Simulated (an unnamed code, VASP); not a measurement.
**One calculation of RbBr3, two programs**

```
Rb Br
1.0
    -2.25857    2.25857    6.43700
     2.25857   -2.25857    6.43700
     2.25857    2.25857   -6.43700
Rb Br
1 3
Direct
  0.00000 0.00000 0.00000
  0.75000 0.25000 0.50000
  0.25000 0.75000 0.50000
  0.50000 0.50000 0.00000
```

Alike in both runs: task single point; functional PBE; k mesh 14 × 14 × 14; occupations tetrahedron; no spin polarisation.

```csv
,VASP,unnamed code
version,VASP 6.6.1,unnamed code
potentials or method,"VASP PAW PBE potentials, release 64 (Rb_sv, Br)","scalar-relativistic, plane waves, PAW"
plane-wave cutoff (eV),500,420
valence electrons in the cell,30,30
```

VASP gave:

```
gap on the k mesh at the Fermi level (eV)                     : none
pressure (GPa)                                                : 0.7
traceless stress, the component that is largest in VASP (GPa) : 0.41
```

Question: Estimate the unnamed code's values.

Answer: gap on the k mesh at the Fermi level (eV): none; pressure (GPa): 0.6; traceless stress, the component that is largest in VASP (GPa): 0.44.

A gap of «none» marks a metal or a gap that the smearing closes. With one functional, cell and mesh, what is left measures potentials, basis and numerics. The unnamed code's warnings: band table not solved further, tetrahedron derivatives may miss energy slope.
